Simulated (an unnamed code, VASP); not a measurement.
# One calculation of Nb, two programs

File POSCAR:

```
Nb
1.0
   -1.5807525000      1.5807525000      1.5807525000
    1.5807525000     -1.5807525000      1.5807525000
    1.5807525000      1.5807525000     -1.5807525000
Nb
1
Direct
    0.0000000000      0.0000000000      0.0000000000
```

INCAR.step1

```
PREC = Accurate ; ENCUT = 520
ISMEAR = 0 ; SIGMA = 0.15
LREAL = F ; LASPH = T
NELM = 60 ; NBANDS = 12
GGA = PE ; ALGO = Normal
EDIFF = 1E-4 ; LWAVE = T
LCHARG = F
```

INCAR.step2

```
PREC = Accurate ; ENCUT = 520
EDIFF = 1E-6 ; ISMEAR = 0
SIGMA = 0.15 ; LREAL = F
LASPH = T ; NELM = 60
ALGO = Normal ; ISIF = 2
LWAVE = F ; LCHARG = F
METAGGA = R2SCAN ; LMIXTAU = T
NBANDS = 12 ; ISTART = 1
```

Contents of KPOINTS:

```
Automatic mesh
0
Gamma
  20 20 20
```

Input for the unnamed code:

```yaml
crystal:
  lattice:
    - [-1.5807525, 1.5807525, 1.5807525]
    - [1.5807525, -1.5807525, 1.5807525]
    - [1.5807525, 1.5807525, -1.5807525]
  atoms:
    - { symbol: Nb, position: [0.0, 0.0, 0.0] }
basis:
  ecutwfc: 500
kpoints:
  mp_grid: { grid: [20, 20, 20] }
hamiltonian:
  xc: r2scan
scf:
  occupations: { method: gaussian, width: 0.15 }
output:
  forces: true
  stress: true
  eigenvalues: true
```

Change from the starting cell: strain -0.050 along x and y, -0.050 along z, atoms carried along.

Alike in both runs: task single point; functional r2SCAN; k mesh 20 × 20 × 20; occupations gaussian, width 0.15 eV; no spin polarisation.

|  | VASP | unnamed code |
| --- | --- | --- |
| version | VASP 6.6.1 | unnamed code |
| potentials or method | VASP PAW PBE potentials, release 64 (Nb_sv) | scalar-relativistic, plane waves, PAW |
| plane-wave cutoff (eV) | 520 | 500 |
| valence electrons in the cell | 13 | 13 |

|  | VASP | unnamed code | unnamed code less VASP |
| --- | --- | --- | --- |
| gap on the k mesh at the Fermi level (eV) | none | none | - |
| pressure (GPa) | 28.9 | 29.1 | +0.21 |

VASP's potentials were made for PBE, not for r2SCAN. A gap of «none» marks a metal or a gap that the smearing closes. Both programs put the cell under a high pressure, so it lies far from rest at this level.
